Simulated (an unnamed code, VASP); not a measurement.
**One calculation of BaTiO3, two programs**

The input INCAR:

```
SYSTEM = BaTiO3
PREC = Accurate
ENCUT = 1340
EDIFF = 1E-6
ISMEAR = -1
SIGMA = 0.02
LREAL = .False.
LASPH = .True.
NELM = 120
ALGO = Normal
ISIF = 2
LWAVE = .False.
LCHARG = .True.
GGA = PE
LELF = .True.
LVHAR = .True.
NBANDS = 28
GGA_COMPAT = .False.
```

KPOINTS

```
Automatic mesh
0
Gamma
  6 6 6
  0 0 0
```

The input POSCAR:

```
BaTiO3
1.0
    4.0514814922      0.0000000000      0.0000000000
    0.0000000000      4.0514814922      0.0000000000
    0.0000000000      0.0000000000      4.0125839363
Ba Ti O
1 1 3
Direct
    0.5000000000      0.5000000000      0.5807531748
    0.0000000000      0.0000000000      0.0960831836
    0.0000000000      0.5000000000      0.0652048700
    0.5000000000      0.0000000000      0.0652048700
    0.0000000000      0.0000000000      0.5527508916
```

Input for the unnamed code:

```yaml
crystal:
  lattice:
    - [4.0514814922, 0.0, 0.0]
    - [0.0, 4.0514814922, 0.0]
    - [0.0, 0.0, 4.0125839363]
  atoms:
    - { symbol: Ba, position: [0.5, 0.5, 0.5807531748] }
    - { symbol: Ti, position: [0.0, 0.0, 0.0960831836] }
    - { symbol: O, position: [0.0, 0.5, 0.06520487] }
    - { symbol: O, position: [0.5, 0.0, 0.06520487] }
    - { symbol: O, position: [0.0, 0.0, 0.5527508916] }
kpoints:
  mp_grid: { grid: [6, 6, 6] }
  band_path:
    path:
      - [0.0, 0.0, 0.0]
      - [0.0, 0.5, 0.0]
      - [0.5, 0.5, 0.0]
      - [0.0, 0.0, 0.5]
      - [0.0, 0.5, 0.5]
      - [0.5, 0.5, 0.5]
    npoints: 1
hamiltonian:
  xc: pbe
scf:
  occupations: { method: fermi_dirac, width: 0.02 }
  n_extra_bands: 5
output:
  forces: true
  stress: true
  eigenvalues: true
```

Change from the starting cell: epitaxial_xy strain +2.0%.

Alike in both runs: task single point; functional PBE; k mesh 6 × 6 × 6; occupations fermi-dirac, width 0.02 eV; no spin polarisation.

```csv
,VASP,unnamed code
version,VASP 6.6.1,unnamed code
potentials or method,"VASP PAW PBE potentials, release 64 (Ba_sv, Ti_sv, O_h)","plane waves, PAW"
plane-wave cutoff (eV),1340,420
valence electrons in the cell,40,40
```

```tsv
	VASP	unnamed code	unnamed code less VASP
gap on the k mesh at the Fermi level (eV)	1.76	1.82	+0.062
pressure (GPa)	1.1	-0.4	-1.48
traceless stress, the component that is largest in VASP (GPa)	3.67	3.61	-0.057
rms of the force components (eV/Å)	0.045	0.033	-0.0119
```

Atom by atom the forces differ by 0.016 eV/Å (rms over components). With one functional, cell and mesh, what is left measures potentials, basis and numerics.

Neither program's run includes spin-orbit coupling.

Time and hardware:

- unnamed code: 2.8 s of wall time on 2 threads of an AMD EPYC 7R13 (Zen 3), started by `dft run input.yaml --threads 2 --pin off --max-ram 20275MiB --backend cpu --events-out ev --progress --plain --runs-dir out`.

Each time is that of a single run on a shared host, so it is rough. A time includes anything else that the run computed. The unnamed code was a development build. These times show the scale of the cost.
